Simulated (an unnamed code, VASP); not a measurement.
HfClO in VASP and in the unnamed code

```
CELL_PARAMETERS angstrom
3.32115 0.00000 0.00000
-1.66058 2.87620 0.00000
0.00000 0.00000 29.00660
ATOMIC_POSITIONS crystal
Hf 0.00000 0.00000 0.28057
Cl 0.66667 0.33333 0.34199
O 0.33333 0.66667 0.24911
```

Alike in both runs: functional PBE; k mesh 18 × 18 × 1; occupations gaussian, width 0.1 eV; no spin polarisation.

The unnamed code relaxed the structure, and its values are those at the end. VASP's run is a single point on that final structure, the one shown.

|  | VASP | unnamed code |
| --- | --- | --- |
| version | VASP 6.6.1 | unnamed code |
| potentials or method | VASP PAW PBE potentials, release 64 (Hf_pv, Cl, O) | scalar-relativistic, plane waves, PAW |
| plane-wave cutoff (eV) | 520 | 420 |
| valence electrons in the cell | 23 | 39 |

|  | VASP | unnamed code | unnamed code less VASP |
| --- | --- | --- | --- |
| gap on the k mesh at the Fermi level (eV) | none | none | - |
| rms of the force components (eV/Å) | 0.063 | 0.004 | -0.0587 |

A gap of «none» marks a metal or a gap that the smearing closes. VASP's potentials hold 23 valence electrons a cell and the unnamed code's 39, so a difference there can come from the potentials and not from the codes. The unnamed code's warnings: xc potential rough in thin density.

Spin-orbit coupling is off throughout.

Time and hardware:

- unnamed code: 83 s of wall time on 1 thread of an Arm Neoverse V2, started by `dft run input.yaml --threads 1 --pin off --max-ram 2048MiB --backend cpu --events-out ev --progress --plain --runs-dir out`.

Each time is that of a single run on a shared host, so it is rough. The unnamed code's time covers its whole relaxation, of 3 steps. The unnamed code was a development build. These times show the scale of the cost.
